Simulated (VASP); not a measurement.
Wanted: the native input for a VASP 6.6.1 run.

* Task: single point
* Functional: PBE
* Potentials or basis: VASP PAW PBE potentials, release 64 (Pt, Se)
* Cutoff: 500 eV
* k mesh: 6 × 6 × 6, shifted
* Occupations: fermi-dirac, width 0.02 eV
* Spin: no spin polarisation
* Dipole correction: no
* Further INCAR settings: ALGO = Normal; EDIFF = 1e-06; NBANDS = 18

The structure of PtSe2 lies in POSCAR:

```
PtSe2
1.0
    1.8204971909      1.0510645433      5.4845021713
   -1.8204971909      1.0510645433      5.4845021713
    0.0000000000     -2.1021290863      5.4845021714
Pt Se
1 2
Direct
   -0.0007636744     -0.0007636744     -0.0007636744
    0.4219829426      0.4219829426      0.4219829426
    0.2454473985      0.2454473985      0.2454473985
```

The input as run:

INCAR

```
SYSTEM = PtSe2
PREC     = Accurate       ! precision mode
ENCUT    = 500            ! plane-wave cutoff, eV
EDIFF    = 1E-6           ! SCF threshold, eV
ISMEAR   = -1             ! smearing method
SIGMA    = 0.02           ! smearing width, eV
LREAL    = .False.        ! projectors in reciprocal space
LASPH    = .True.         ! aspherical terms in the spheres
NELM     = 120            ! most SCF steps
ALGO     = Normal         ! electronic algorithm
ISIF     = 2              ! what is computed and relaxed
LWAVE    = .False.        ! write WAVECAR
LCHARG   = .True.         ! write CHGCAR
GGA      = PE             ! functional
LELF     = .True.         ! ELF
LVHAR    = .True.       
NBANDS   = 18             ! bands
GGA_COMPAT= .False.
```

KPOINTS

```
Automatic mesh
0
Gamma
  6 6 6
  0.5 0.5 0.5
```

Potentials or basis: VASP PAW PBE potentials, release 64 (Pt, Se).

Command:

```console
$ cat potpaw_PBE.64/Pt/POTCAR potpaw_PBE.64/Se/POTCAR > POTCAR
$ mpirun -np 1 vasp_std > vasp.out
```

It gave:

| Quantity | Value |
| --- | --- |
| Pressure | 3.5 GPa |
| Largest force | 0.303 eV/Å |
| Band gap on the k mesh | zero (bands 11 and 12 overlap by 0.58 eV) |

Caveat: the cell stands under pressure; spin-orbit coupling is left out, which moves the levels of the heavy elements.

It took 92 s on 1 thread of Intel Xeon 8481C, on a shared host, peak memory 0.32 GiB.
